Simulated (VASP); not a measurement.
# SiNi2 (P6_3/mmc) in VASP: single point with PBE+U

Aim: the single point of SiNi2 with PBE+U.

All numbers are computed with VASP 6.6.1; they aren't measurements. Logs are shortened: lines on timing, memory, paths and dates and some standing lists are left out, and cuts for length are marked.

## (1) The cell of the first run

The structure is hexagonal, space group P6_3/mmc (No. 194). The conventional cell has a = 3.973 Å, b = 3.973 Å, c = 5.130 Å, α = 90.00°, β = 90.00°, γ = 120.00°. Si (site symmetry -6m2) has 11 Ni at 2.29 to 2.63 Å within 3.0 Å. Ni (site symmetry -3m) has 8 Ni at 2.56 to 2.63 Å and 6 Si at 2.63 Å within 3.4 Å. Within 3.0 Å of Ni (site symmetry -6m2) lie 5 Si at 2.29 to 2.56 Å and 6 Ni at 2.63 Å.

## (2) Single point, PBE+U

File INCAR:

```
SYSTEM = SiNi2
ALGO = Normal ; EDIFF = 1E-6
ENCUT = 600 ; GGA = PE
GGA_COMPAT = .FALSE. ; ISIF = 2
ISMEAR = 0 ; LASPH = .TRUE.
LCHARG = .FALSE. ; LDAU = .TRUE.
LDAUJ = 0 0 ; LDAUL = -1 2
LDAUPRINT = 1 ; LDAUTYPE = 2
LDAUU = 0 1 ; LMAXMIX = 4
LREAL = .FALSE. ; LWAVE = .FALSE.
NBANDS = 33 ; NELM = 200
PREC = Accurate ; SIGMA = 0.1
```

File KPOINTS:

```
k-points
0
G
  12 12 8
  0 0 0
```

File POSCAR:

```
SiNi2
1.0
    3.9728543666      0.0000000000      0.0000000000
   -1.9864271833      3.4405928070      0.0000000000
    0.0000000000      0.0000000000      5.1298992396
Si Ni
2 4
Direct
    0.3333333333      0.6666666667      0.7500000000
    0.6666666667      0.3333333333      0.2500000000
    0.0000000000      0.0000000000      0.0000000000
    0.0000000000      0.0000000000      0.5000000000
    0.3333333333      0.6666666667      0.2500000000
    0.6666666667      0.3333333333      0.7500000000
```

Potentials or basis: VASP PAW PBE potentials, release 64 (Si, Ni).

Launch:

```
$ cat potpaw_PBE.64/Si/POTCAR potpaw_PBE.64/Ni/POTCAR > POTCAR
$ mpirun -np 1 vasp_std > vasp.out
```

OUTCAR:

```text
SYSTEM = SiNi2
   EDIFF = 1E-6
   ENCUT = 600
   GGA = PE
   ISIF = 2
   ISMEAR = 0
   LASPH = .TRUE.
   LREAL = .FALSE.
   NELM = 200
   PREC = Accurate

 ion  position               nearest neighbor table
   1  0.333  0.667  0.750-   6 2.29   6 2.29   6 2.29   5 2.56   5 2.56   3 2.63   4 2.63   4 2.63
                             3 2.63   4 2.63   3 2.63
   2  0.667  0.333  0.250-   5 2.29   5 2.29   5 2.29   6 2.56   6 2.56   3 2.63   4 2.63   3 2.63
                             4 2.63   3 2.63   4 2.63
   3  0.000  0.000  0.000-   4 2.56   4 2.56   1 2.63   5 2.63   6 2.63   2 2.63   1 2.63   5 2.63
                             2 2.63   6 2.63   2 2.63   6 2.63   1 2.63   5 2.63
   4  0.000  0.000  0.500-   3 2.56   3 2.56   1 2.63   5 2.63   6 2.63   2 2.63   1 2.63   5 2.63
                             2 2.63   6 2.63   2 2.63   6 2.63   1 2.63   5 2.63
   5  0.333  0.667  0.250-   2 2.29   2 2.29   2 2.29   1 2.56   1 2.56   3 2.63   4 2.63   4 2.63
                             3 2.63   4 2.63   3 2.63
   6  0.667  0.333  0.750-   1 2.29   1 2.29   1 2.29   2 2.56   2 2.56   3 2.63   4 2.63   3 2.63
                             4 2.63   3 2.63   4 2.63

  LATTYP: Found a hexagonal cell.
 ALAT       =     3.9728543666
 C/A-ratio  =     1.2912376760

  Lattice vectors:

 A1 = (   3.9728543666,   0.0000000000,   0.0000000000)
 A2 = (  -1.9864271833,   3.4405928070,   0.0000000000)
 A3 = (   0.0000000000,   0.0000000000,   5.1298992396)

Analysis of symmetry for initial positions (statically):
=====================================================================
 Subroutine PRICEL returns:
 Original cell was already a primitive cell.

 Routine SETGRP: Setting up the symmetry group for a
 hexagonal supercell.

 Subroutine GETGRP returns: Found 24 space group operations
 (whereof 12 operations were pure point group operations)
 out of a pool of 24 trial point group operations.

The static configuration has the point symmetry D_3d.
 The point group associated with its full space group is D_6h.

Analysis of symmetry for dynamics (positions and initial velocities):
=====================================================================
 Subroutine PRICEL returns:
 Original cell was already a primitive cell.

 Routine SETGRP: Setting up the symmetry group for a
 hexagonal supercell.

 Subroutine GETGRP returns: Found 24 space group operations
 (whereof 12 operations were pure point group operations)
 out of a pool of 24 trial point group operations.

The dynamic configuration has the point symmetry D_3d.
 The point group associated with its full space group is D_6h.

 Subroutine INISYM returns: Found 24 space group operations
 (whereof 12 operations are pure point group operations),
 and found     1 'primitive' translations

----------------------------------------------------------------------------------------

                                     Primitive cell

  volume of cell :      70.1205

  direct lattice vectors                    reciprocal lattice vectors
     3.972854367  0.000000000  0.000000000     0.251708195  0.145323794  0.000000000
    -1.986427183  3.440592807  0.000000000     0.000000000  0.290647588  0.000000000
     0.000000000  0.000000000  5.129899240     0.000000000  0.000000000  0.194935603

  length of vectors
     3.972854367  3.972854367  5.129899240     0.290647588  0.290647588  0.194935603

  position of ions in fractional coordinates (direct lattice)
     0.333333333  0.666666667  0.750000000
     0.666666667  0.333333333  0.250000000
     0.000000000  0.000000000  0.000000000
     0.000000000  0.000000000  0.500000000
     0.333333333  0.666666667  0.250000000
     0.666666667  0.333333333  0.750000000

  ion indices of the primitive-cell ions
   primitive index   ion index
                 1           1
                 2           2
                 3           3
                 4           4
                 5           5
                 6           6

----------------------------------------------------------------------------------------

 KPOINTS: k-points

Automatic generation of k-mesh.
 Grid dimensions read from file:
 generate k-points for:   12   12    8

 Generating k-lattice:

  Cartesian coordinates                     Fractional coordinates (reciprocal lattice)
     0.020975683  0.012110316  0.000000000     0.083333333 -0.000000000  0.000000000
     0.000000000  0.024220632  0.000000000     0.000000000  0.083333333  0.000000000
     0.000000000  0.000000000  0.024366950     0.000000000  0.000000000  0.125000000

  Length of vectors
     0.024220632  0.024220632  0.024366950

  Shift w.r.t. Gamma in fractional coordinates (k-lattice)
     0.000000000  0.000000000  0.000000000

 Subroutine IBZKPT returns following result:
 ===========================================

 Found     95 irreducible k-points:

 Following reciprocal coordinates:
            Coordinates               Weight
  0.000000  0.000000  0.000000      1.000000
  0.083333  0.000000  0.000000      6.000000
  0.166667  0.000000  0.000000      6.000000
  0.250000  0.000000  0.000000      6.000000
  0.333333  0.000000  0.000000      6.000000
  0.416667  0.000000  0.000000      6.000000
[... 16 lines left out ...]
  0.250000  0.000000  0.125000     12.000000
  0.333333  0.000000  0.125000     12.000000
 [... further k-points ...]
   k-points           NKPTS =     95   k-points in BZ     NKDIM =     95   number of bands    NBANDS=     33
   number of dos      NEDOS =    301   number of ions     NIONS =      6
   total plane-waves  NPLWV =  43008
   dimension x,y,z NGX =    32 NGY =   32 NGZ =   42
   dimension x,y,z NGXF=    64 NGYF=   64 NGZF=   84
   ions per type =               2   4
   NGX,Y,Z   is equivalent  to a cutoff of  13.39, 13.39, 13.61 a.u.
   NGXF,Y,Z  is equivalent  to a cutoff of  26.78, 26.78, 27.22 a.u.
 SYSTEM =  SiNi2
   PREC   = accura    normal or accurate (medium, high low for compatibility)
   ISTART =      0    job   : 0-new  1-cont  2-samecut
   ICHARG =      2    charge: 1-file 2-atom 10-const
   ISPIN  =      1    spin polarized calculation?
   LNONCOLLINEAR =      F non collinear calculations
   LSORBIT =      F    spin-orbit coupling
   LASPH  =      T    aspherical Exc in radial PAW
   ENCUT  =  600.0 eV  44.10 Ry    6.64 a.u.   7.93  7.93 10.25*2*pi/ulx,y,z
   NELM   =    200;   NELMIN=  2; NELMDL= -5     # of ELM steps
   EDIFF  = 0.1E-05   stopping-criterion for ELM
   LREAL  =      F    real-space projection
   EDIFFG = 0.1E-04   stopping-criterion for IOM
   NSW    =      0    number of steps for IOM
   IBRION =     -1    ionic relax: 0-MD 1-quasi-New 2-CG
   NFREE  =      0    steps in history (QN), initial steepest desc. (CG)
   ISIF   =      2    stress and relaxation
   ISYM   =      2    0-nonsym 1-usesym 2-fastsym
   POTIM  = 0.5000    time-step for ionic-motion
   TEBEG  =    0.0;   TEEND  =   0.0 temperature during run
   PSTRESS=    0.0 pullay stress
   NELECT =      48.0000    total number of electrons
   NUPDOWN=      -1.0000    fix difference up-down
   EMIN   =  10.00;   EMAX   =-10.00  energy-range for DOS
   EFERMI =   0.00;   METHOD = LEGACY
   ISMEAR =     0;   SIGMA  =   0.10  broadening in eV -4-tet -1-fermi 0-gaus
   EFERMI_NEDOS =   21; number of points for ismear=-14 and -15
   IALGO  =     38    algorithm
   IMIX   =      4    mixing-type and parameters
     AMIX     =   0.40;   BMIX     =  1.00
     AMIX_MAG =   1.60;   BMIX_MAG =  1.00
  volume/ion in A,a.u.               =      11.69        78.87
  Fermi-wavevector in a.u.,A,eV,Ry     =   1.442803  2.726502 28.322977  2.081680
  Thomas-Fermi vector in A             =   2.561282
   LORBIT       =      0    0 simple, 1 ext, 2 COOP (PROOUT), +10 PAW based schemes
 LDA+U is selected, type is set to LDAUTYPE =  2
   angular momentum for each species LDAUL =    -1    2
   U (eV)           for each species LDAUU =   0.0  1.0
   J (eV)           for each species LDAUJ =   0.0  0.0
   GGA     = PE    functional components
   LHFCALC =     F    Hartree Fock is set to
   AEXX    =    0.0000 exact exchange contribution
   IVDW    =     0    specifies the selected vdW correction
   LEPSILON=     F    determine dielectric tensor
   LRPA    =     F    only Hartree local field effects (RPA)
 non-spin polarized calculation
 Gauss-broadening in eV      SIGMA  =   0.10
  energy-cutoff  :      600.00
  volume of cell :       70.12
 maximum number of plane-waves:      2370
 NGX is ok and might be reduce to    32

atom =   3  type =  2  l = 2

 onsite density matrix

spin component  1

  0.8553  0.0000  0.0000  0.0169  0.0000
  0.0000  0.8317 -0.0000  0.0000  0.0169
  0.0000 -0.0000  0.8626 -0.0000 -0.0000
  0.0169  0.0000 -0.0000  0.8317  0.0000
  0.0000  0.0169 -0.0000  0.0000  0.8553

spin component  2

  0.8553  0.0000  0.0000  0.0169  0.0000
  0.0000  0.8317 -0.0000  0.0000  0.0169
  0.0000 -0.0000  0.8626 -0.0000 -0.0000
  0.0169  0.0000 -0.0000  0.8317  0.0000
  0.0000  0.0169 -0.0000  0.0000  0.8553
[... 100 lines left out ...]
 occupancies and eigenvectors

  o =  0.8317  v =  0.0000  0.0000 -1.0000 -0.0000 -0.0000  0.0000  0.0000  0.0000  0.0000  0.0000      0.0000  0.0000  0.0000  0.0000  0.0000  0.0000  0.0000  0.0000  0.0000  0.0000
  o =  0.8317  v =  0.0000  0.0000  0.0000  0.0000  0.0000  0.0000  0.0000 -1.0000 -0.0000 -0.0000      0.0000  0.0000  0.0000  0.0000  0.0000  0.0000  0.0000  0.0000  0.0000  0.0000
  o =  0.8420  v =  1.0000  0.0000  0.0000  0.0000  0.0000  0.0000  0.0000  0.0000  0.0000  0.0000      0.0000  0.0000  0.0000  0.0000  0.0000  0.0000  0.0000  0.0000  0.0000  0.0000
  o =  0.8420  v =  0.0000  0.0000  0.0000  0.0000  0.0000  1.0000  0.0000  0.0000  0.0000  0.0000      0.0000  0.0000  0.0000  0.0000  0.0000  0.0000  0.0000  0.0000  0.0000  0.0000
  o =  0.8420  v =  0.0000  0.0000  0.0000  0.0000  0.0000  0.0000 -0.0000  0.0000 -0.0000 -1.0000      0.0000  0.0000  0.0000  0.0000  0.0000  0.0000  0.0000  0.0000  0.0000  0.0000
  o =  0.8420  v =  0.0000 -0.0000  0.0000 -0.0000 -1.0000  0.0000  0.0000  0.0000  0.0000  0.0000      0.0000  0.0000  0.0000  0.0000  0.0000  0.0000  0.0000  0.0000  0.0000  0.0000
  o =  0.8788  v =  0.0000 -1.0000 -0.0000 -0.0000  0.0000  0.0000  0.0000  0.0000  0.0000  0.0000      0.0000  0.0000  0.0000  0.0000  0.0000  0.0000  0.0000  0.0000  0.0000  0.0000
  o =  0.8788  v =  0.0000  0.0000  0.0000  0.0000  0.0000  0.0000 -1.0000 -0.0000 -0.0000  0.0000      0.0000  0.0000  0.0000  0.0000  0.0000  0.0000  0.0000  0.0000  0.0000  0.0000
  o =  0.8788  v =  0.0000  0.0000  0.0000  0.0000  0.0000  0.0000  0.0000  0.0000 -1.0000  0.0000      0.0000  0.0000  0.0000  0.0000  0.0000  0.0000  0.0000  0.0000  0.0000  0.0000
  o =  0.8788  v =  0.0000  0.0000  0.0000 -1.0000  0.0000  0.0000  0.0000  0.0000  0.0000  0.0000      0.0000  0.0000  0.0000  0.0000  0.0000  0.0000  0.0000  0.0000  0.0000  0.0000

 number of electron      48.0000017 magnetization

 Free energy of the ion-electron system (eV)
  ---------------------------------------------------
  ext. energy  EPLUGINS =         0.00000000
  ---------------------------------------------------
  free energy    TOTEN  =       -33.07423599 eV

  energy without entropy =      -33.05560530  energy(sigma->0) =      -33.06492064

 E-fermi :   9.9683     XC(G=0): -12.5658

 val. band max:        9.9664160199   @ k =   0.2500   0.0000   0.3750
 cond. band min:       9.9741400305   @ k =   0.1667   0.1667   0.1250
 fundamental gap:      0.0077240106
 Fermi energy:         9.9682691649

 k-point     1 :       0.0000    0.0000    0.0000
  band No.  band energies     occupation
      1      -1.9195      2.00000
      2       2.0567      2.00000
      3       4.0393      2.00000
      4       5.3256      2.00000
      5       5.3256      2.00000
      6       6.3606      2.00000
[... 853 lines left out ...]
     32      16.8043      0.00000
     33      18.0982      0.00000

 [... further k-points ...]
[... 5 lines left out ...]
  --------------------------------------------------------------------------------------
  -------------------------------------------------------------------------------------
  Total       -5.0502415     -5.0502415     -5.1429449      0.0000000      0.0000000      0.0000000
  in kB     -115.3926027   -115.3926027   -117.5107766      0.0000000      0.0000000      0.0000000
  external PRESSURE =    -116.0986607 kB  Pullay stress =       0.0000000 kB

 VOLUME and BASIS-vectors are now :
 -----------------------------------------------------------------------------
  energy-cutoff  :      600.00
  volume of cell :       70.12
      direct lattice vectors                 reciprocal lattice vectors
     3.972854367  0.000000000  0.000000000     0.251708195  0.145323794  0.000000000
    -1.986427183  3.440592807  0.000000000     0.000000000  0.290647588  0.000000000
     0.000000000  0.000000000  5.129899240     0.000000000  0.000000000  0.194935603

 POSITION                                       TOTAL-FORCE (eV/Angst)
 -----------------------------------------------------------------------------------
     -0.00000      2.29373      3.84742        -0.000000      0.000000      0.000000
      1.98643      1.14686      1.28247         0.000000      0.000000      0.000000
      0.00000      0.00000      0.00000         0.000000      0.000000      0.000000
      0.00000      0.00000      2.56495         0.000000      0.000000      0.000000
     -0.00000      2.29373      1.28247        -0.000000      0.000000      0.000000
      1.98643      1.14686      3.84742         0.000000     -0.000000      0.000000
 -----------------------------------------------------------------------------------
    total drift:                                0.000000     -0.000000      0.000000

  FREE ENERGIE OF THE ION-ELECTRON SYSTEM (eV)
  ---------------------------------------------------
  free  energy   TOTEN  =       -33.0742359867 eV

  energy  without entropy=      -33.0556052959  energy(sigma->0) =      -33.06492064
```

Wall time 3.4 min (1 thread of AMD EPYC 7R13 (Zen 3), shared host); peak memory 0.31 GiB.

Results:

| Item | Value |
| --- | --- |
| Free energy | -33.0742 eV |
| Pressure | -11.6 GPa |
| Band gap on the k mesh | zero (bands 24 and 25 overlap by 3.14 eV) |

Eigenvalues of the final occupation matrices:
```csv
site,spin,trace,eigenvalues
site 3 d,1,4.24,0.82 0.82 0.86 0.86 0.86
site 3 d,2,4.24,0.82 0.82 0.86 0.86 0.86
site 4 d,1,4.24,0.82 0.82 0.86 0.86 0.86
site 4 d,2,4.24,0.82 0.82 0.86 0.86 0.86
site 5 d,1,4.27,0.83 0.84 0.84 0.88 0.88
site 5 d,2,4.27,0.83 0.84 0.84 0.88 0.88
site 6 d,1,4.27,0.83 0.84 0.84 0.88 0.88
site 6 d,2,4.27,0.83 0.84 0.84 0.88 0.88
```

Caveat: the cell stands under tension; U without spin polarisation on a metal has little footing; the U is typed as a test and isn't derived for this compound.
